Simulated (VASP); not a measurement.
# CaSe (Pm-3m) in VASP: settings compared

CaSe is run at these levels: PBE-based screened hybrid with 5 % exact exchange, PBE-based screened hybrid with 50 % exact exchange, HSE06; tasks: single point.

Program: VASP 6.6.1. These are calculated values, not measurements. Logs are shortened: lines on timing, memory, paths and dates and some standing lists are left out, and cuts for length are marked.

## 1. The cell of the first run

It takes space group Pm-3m (No. 221, cubic). The conventional cell has a = 3.635 Å, b = 3.635 Å, c = 3.635 Å, α = 90.00°, β = 90.00°, γ = 90.00°. Ca (site symmetry m-3m) has 8 Se at 3.15 Å and 6 Ca at 3.63 Å within 4.1 Å. Se (site symmetry m-3m) has 8 Ca at 3.15 Å and 6 Se at 3.63 Å within 4.1 Å.

## 2. Single point, PBE-based screened hybrid with 5 % exact exchange

File POSCAR:

```
CaSe
1.0
    3.6347849189      0.0000000000      0.0000000000
    0.0000000000      3.6347849189      0.0000000000
    0.0000000000      0.0000000000      3.6347849189
Ca Se
1 1
Direct
    0.0000000000      0.0000000000      0.0000000000
    0.5000000000      0.5000000000      0.5000000000
```

File INCAR.step1:

```
PREC = Accurate
ENCUT = 520
EDIFF = 1E-5
ISMEAR = 0
SIGMA = 0.01
LREAL = False
LASPH = True
NELM = 100
ALGO = Normal
ISIF = 2
LWAVE = True
LCHARG = False
GGA = PE
NBANDS = 15
```

File INCAR.step2:

```
PREC = Accurate
ENCUT = 520
EDIFF = 1E-6
ISMEAR = 0
SIGMA = 0.01
LREAL = False
LASPH = True
NELM = 100
ALGO = Normal
ISIF = 2
LWAVE = False
LCHARG = False
GGA = PE
LHFCALC = True
AEXX = 0.05
HFSCREEN = 0.1
PRECFOCK = Normal
ISTART = 1
NBANDS = 15
```

File KPOINTS:

```
regular mesh
0
Gamma
  4 4 4
```

Potentials or basis: VASP PAW PBE potentials, release 64 (Ca_sv, Se).

Launch:

```bash
cat potpaw_PBE.64/Ca_sv/POTCAR potpaw_PBE.64/Se/POTCAR > POTCAR
cp INCAR.step1 INCAR
mpirun -np 1 vasp_std > vasp.out
cp INCAR.step2 INCAR
mpirun -np 1 vasp_std > vasp.out
```

OUTCAR:

```text
PREC = Accurate
   ENCUT = 520
   EDIFF = 1E-6
   ISMEAR = 0
   LREAL = False
   LASPH = True
   NELM = 100
   ISIF = 2
   GGA = PE
   LHFCALC = True
   AEXX = 0.05
   HFSCREEN = 0.1
   PRECFOCK = Normal
   ISTART = 1

 ion  position               nearest neighbor table
   1  0.000  0.000  0.000-
   2  0.500  0.500  0.500-

  LATTYP: Found a simple cubic cell.
 ALAT       =     3.6347849189

  Lattice vectors:

 A1 = (   3.6347849189,   0.0000000000,   0.0000000000)
 A2 = (   0.0000000000,   3.6347849189,   0.0000000000)
 A3 = (   0.0000000000,   0.0000000000,   3.6347849189)

Analysis of symmetry for initial positions (statically):
=====================================================================
 Subroutine PRICEL returns:
 Original cell was already a primitive cell.

 Routine SETGRP: Setting up the symmetry group for a
 simple cubic supercell.

 Subroutine GETGRP returns: Found 48 space group operations
 (whereof 48 operations were pure point group operations)
 out of a pool of 48 trial point group operations.

The static configuration has the point symmetry O_h .

Analysis of symmetry for dynamics (positions and initial velocities):
=====================================================================
 Subroutine PRICEL returns:
 Original cell was already a primitive cell.

 Routine SETGRP: Setting up the symmetry group for a
 simple cubic supercell.

 Subroutine GETGRP returns: Found 48 space group operations
 (whereof 48 operations were pure point group operations)
 out of a pool of 48 trial point group operations.

The dynamic configuration has the point symmetry O_h .

 Subroutine INISYM returns: Found 48 space group operations
 (whereof 48 operations are pure point group operations),
 and found     1 'primitive' translations

----------------------------------------------------------------------------------------

                                     Primitive cell

  volume of cell :      48.0215

  direct lattice vectors                    reciprocal lattice vectors
     3.634784919  0.000000000  0.000000000     0.275119442  0.000000000  0.000000000
     0.000000000  3.634784919  0.000000000     0.000000000  0.275119442  0.000000000
     0.000000000  0.000000000  3.634784919     0.000000000  0.000000000  0.275119442

  length of vectors
     3.634784919  3.634784919  3.634784919     0.275119442  0.275119442  0.275119442

[... 82 lines left out ...]
   IALGO  =     38    algorithm
   IMIX   =      1    mixing-type and parameters
     AMIX     =   0.40;   BMIX     =  1.00
     AMIX_MAG =   1.60;   BMIX_MAG =  1.00
  volume/ion in A,a.u.               =      24.01       162.03
  Fermi-wavevector in a.u.,A,eV,Ry     =   1.134931  2.144709 17.525233  1.288068
  Thomas-Fermi vector in A             =   2.271635
   LORBIT       =      0    0 simple, 1 ext, 2 COOP (PROOUT), +10 PAW based schemes
   GGA     = PE    functional components
   LHFCALC =     T    Hartree Fock is set to
   PRECFOCK=normal    Normal, Fast or Accurate (Low or Medium for compatibility)
   ENCUT4O =  -1.0   cutoff for four orbital integrals eV
   NKREDX  =     1    reduce k-point grid by
   NKREDY  =     1    reduce k-point grid by
   NKREDZ  =     1    reduce k-point grid by
   AEXX    =    0.0500 exact exchange contribution
   HFSCREEN=    0.1000 screening length (either q_TF or 0.3 A-1)
   HFSCREENC=   0.1000 screening length for correlation (either q_TF or 0.3 A-1)
   ENCUTFOCK=  -1.0 apply spherical cutoff to Coloumb kernel
   IVDW    =     0    specifies the selected vdW correction
   LEPSILON=     F    determine dielectric tensor
   LRPA    =     F    only Hartree local field effects (RPA)
 non-spin polarized calculation
 Gauss-broadening in eV      SIGMA  =   0.01
  energy-cutoff  :      520.00
  volume of cell :       48.02
 maximum number of plane-waves:      1328
 NGX is ok and might be reduce to    28

 number of electron      16.0000007 magnetization

 Free energy of the ion-electron system (eV)
  ---------------------------------------------------
  ext. energy  EPLUGINS =         0.00000000
  ---------------------------------------------------
  free energy    TOTEN  =        -9.00940415 eV

  energy without entropy =       -9.00940415  energy(sigma->0) =       -9.00940415

 E-fermi :   4.3337     XC(G=0):  -9.2119

 val. band max:        4.1660903309   @ k =   0.5000   0.5000   0.0000
 cond. band min:       5.1174409781   @ k =   0.5000   0.5000   0.0000
 fundamental gap:      0.9513506472
 Fermi energy:         4.3337168950

 k-point     1 :       0.0000    0.0000    0.0000
  band No.  band energies     occupation
      1     -37.8783      2.00000
      2     -18.5191      2.00000
      3     -18.5191      2.00000
      4     -18.5191      2.00000
      5      -9.1287      2.00000
      6       3.2712      2.00000
      7       3.2712      2.00000
      8       3.2712      2.00000
      9       5.4697      0.00000
     10       5.4697      0.00000
     11       6.4567      0.00000
     12       8.8495      0.00000
     13       8.8495      0.00000
     14       8.8495      0.00000
[... 149 lines left out ...]
      2     -18.6355      2.00000
      3     -18.6355      2.00000
      4     -18.6355      2.00000
      5      -7.4650      2.00000
      6       0.3819      2.00000
      7       0.3819      2.00000
      8       0.3819      2.00000
      9       8.2040      0.00000
     10       8.2040      0.00000
     11       8.2040      0.00000
     12       9.9459      0.00000
     13       9.9459      0.00000
     14      10.2900      0.00000
     15      10.2900      0.00000

------------------------ aborting loop because EDIFF is reached ----------------------------------------

  FORCE on cell =-STRESS in cart. coord.  units (eV):
  Direction    XX          YY          ZZ          XY          YZ          ZX
  --------------------------------------------------------------------------------------
  -------------------------------------------------------------------------------------
  Total        0.2999353      0.2999353      0.2999353      0.0000000      0.0000000      0.0000000
  in kB       10.0069557     10.0069557     10.0069557      0.0000000      0.0000000      0.0000000
  external PRESSURE =      10.0069557 kB  Pullay stress =       0.0000000 kB

 VOLUME and BASIS-vectors are now :
 -----------------------------------------------------------------------------
  energy-cutoff  :      520.00
  volume of cell :       48.02
      direct lattice vectors                 reciprocal lattice vectors
     3.634784919  0.000000000  0.000000000     0.275119442  0.000000000  0.000000000
     0.000000000  3.634784919  0.000000000     0.000000000  0.275119442  0.000000000
     0.000000000  0.000000000  3.634784919     0.000000000  0.000000000  0.275119442

 POSITION                                       TOTAL-FORCE (eV/Angst)
 -----------------------------------------------------------------------------------
      0.00000      0.00000      0.00000         0.000000      0.000000      0.000000
      1.81739      1.81739      1.81739         0.000000      0.000000      0.000000
 -----------------------------------------------------------------------------------
    total drift:                               -0.000000     -0.000000     -0.000000

  FREE ENERGIE OF THE ION-ELECTRON SYSTEM (eV)
  ---------------------------------------------------
  free  energy   TOTEN  =        -9.0094041526 eV

  energy  without entropy=       -9.0094041526  energy(sigma->0) =       -9.00940415
```

OUTCAR.step1:

```text
PREC = Accurate
   ENCUT = 520
   EDIFF = 1E-5
   ISMEAR = 0
   LREAL = False
[... 386 lines left out ...]
      0.00000      0.00000      0.00000         0.000000      0.000000      0.000000
      1.81739      1.81739      1.81739         0.000000      0.000000      0.000000
 -----------------------------------------------------------------------------------
    total drift:                               -0.000000      0.000000      0.000000

  FREE ENERGIE OF THE ION-ELECTRON SYSTEM (eV)
  ---------------------------------------------------
  free  energy   TOTEN  =        -8.7287297977 eV

  energy  without entropy=       -8.7287297977  energy(sigma->0) =       -8.72872980
```

OSZICAR.step1:

```text
N       E                     dE             d eps       ncg     rms          rms(c)
DAV:   1     0.105143748212E+03    0.10514E+03   -0.75686E+03   300   0.992E+02
DAV:   2    -0.452000636744E+01   -0.10966E+03   -0.10353E+03   377   0.244E+02
DAV:   3    -0.873284990761E+01   -0.42128E+01   -0.41792E+01   399   0.446E+01
DAV:   4    -0.889970554925E+01   -0.16686E+00   -0.16682E+00   429   0.800E+00
DAV:   5    -0.890103819343E+01   -0.13326E-02   -0.13326E-02   371   0.711E-01    0.450E+00
DAV:   6    -0.873959053367E+01    0.16145E+00   -0.16643E-01   328   0.252E+00    0.261E+00
DAV:   7    -0.872626863558E+01    0.13322E-01   -0.91195E-02   399   0.201E+00    0.854E-01
DAV:   8    -0.872877766170E+01   -0.25090E-02   -0.18123E-02   307   0.947E-01    0.122E-01
DAV:   9    -0.872862623394E+01    0.15143E-03   -0.11314E-03   370   0.325E-01    0.641E-02
DAV:  10    -0.872869996275E+01   -0.73729E-04   -0.23846E-04   335   0.109E-01    0.182E-02
DAV:  11    -0.872873130059E+01   -0.31338E-04   -0.64484E-05   322   0.602E-02    0.163E-02
DAV:  12    -0.872872979768E+01    0.15029E-05   -0.23027E-06   185   0.933E-03
   1 F= -.87287298E+01 E0= -.87287298E+01  d E =-.197493E-37
```

It took 3.9 min on 1 thread of Intel Xeon Platinum 8559C (Emerald Rapids), shared host; peak memory 0.27 GiB.

What came out:

```
Free energy            : -9.0094 eV
Pressure               : 1.0 GPa
Band gap on the k mesh : 0.95 eV
```

Levels at points of the mesh, in eV from the valence-band top:
```
           k point  band 6  band 7  band 8  band 9  band 10  band 11
(0.00, 0.00, 0.00)   -0.89   -0.89   -0.89    1.30     1.30     2.29
(0.50, 0.00, 0.00)   -5.04   -1.07   -1.07    2.28     4.85     4.95
(0.50, 0.50, 0.00)   -3.65   -3.65    0.00    0.95     3.19     3.43
(0.50, 0.50, 0.50)   -3.78   -3.78   -3.78    4.04     4.04     4.04
```

Caveat: the k points lie up to 0.43 Å⁻¹ apart; the structure was generated, so it needn't be the stable form of CaSe; the PAW data sets were made with another functional, which shifts forces and pressure a little.

## 3. Single point, PBE-based screened hybrid with 50 % exact exchange

POSCAR is that of step 2.

File INCAR.step1:

```
SYSTEM = CaSe
PREC     = Accurate       ! precision mode
ENCUT    = 520            ! plane-wave cutoff, eV
EDIFF    = 1E-5           ! SCF threshold, eV
ISMEAR   = 0              ! smearing method
SIGMA    = 0.01           ! smearing width, eV
LREAL    = .False.        ! projectors in reciprocal space
LASPH    = .True.         ! aspherical terms in the spheres
NELM     = 60             ! most SCF steps
ALGO     = Normal         ! electronic algorithm
ISIF     = 2              ! what is computed and relaxed
LWAVE    = .True.         ! write WAVECAR
LCHARG   = .False.        ! write CHGCAR
NBANDS   = 15             ! bands
GGA      = PE             ! functional
```

File INCAR.step2:

```
SYSTEM = CaSe
PREC     = Accurate       ! precision mode
ENCUT    = 520            ! plane-wave cutoff, eV
EDIFF    = 1E-6           ! SCF threshold, eV
ISMEAR   = 0              ! smearing method
SIGMA    = 0.01           ! smearing width, eV
LREAL    = .False.        ! projectors in reciprocal space
LASPH    = .True.         ! aspherical terms in the spheres
NELM     = 60             ! most SCF steps
ALGO     = Normal         ! electronic algorithm
ISIF     = 2              ! what is computed and relaxed
LWAVE    = .False.        ! write WAVECAR
LCHARG   = .False.        ! write CHGCAR
GGA      = PE             ! functional
LHFCALC  = .True.         ! exact exchange
AEXX     = 0.5            ! exact-exchange fraction
HFSCREEN = 0.5            ! screening, 1/A
PRECFOCK = Normal       
NBANDS   = 15             ! bands
ISTART   = 1
```

File KPOINTS:

```
Automatic mesh
0
Gamma
  4 4 4
  0 0 0
```

Potentials or basis: VASP PAW PBE potentials, release 64 (Ca_sv, Se).

Launch:

```bash
cat potpaw_PBE.64/Ca_sv/POTCAR potpaw_PBE.64/Se/POTCAR > POTCAR
cp INCAR.step1 INCAR
mpirun -np 1 vasp_std > vasp.out
cp INCAR.step2 INCAR
mpirun -np 1 vasp_std > vasp.out
```

It took 6.2 min on 1 thread of Intel Xeon Platinum 8559C (Emerald Rapids), shared host; peak memory 0.27 GiB.

It converged, with:

```yaml
Free_energy: -10.0154 eV
Pressure: 0.2 GPa
Band_gap_on_the_k_mesh: 1.51 eV
```

Levels at points of the mesh, in eV from the valence-band top:
| k point | band 5 | band 6 | band 7 | band 8 | band 9 | band 10 | band 11 | band 12 |
| --- | --- | --- | --- | --- | --- | --- | --- | --- |
| (0.00, 0.00, 0.00) | -14.74 | -0.97 | -0.97 | -0.97 | 2.06 | 2.06 | 2.94 | 6.08 |
| (0.50, 0.00, 0.00) | -13.89 | -5.34 | -1.05 | -1.05 | 3.28 | 5.52 | 6.45 | 6.56 |
| (0.50, 0.50, 0.00) | -13.52 | -3.93 | -3.93 | 0.00 | 1.51 | 4.22 | 4.51 | 4.51 |
| (0.50, 0.50, 0.50) | -12.86 | -4.00 | -4.00 | -4.00 | 4.52 | 4.52 | 4.52 | 7.49 |

Caveat: the k points lie up to 0.43 Å⁻¹ apart; the structure was generated, so it needn't be the stable form of CaSe; the PAW data sets were made with another functional, which shifts forces and pressure a little.

[end of part 1 of 3]
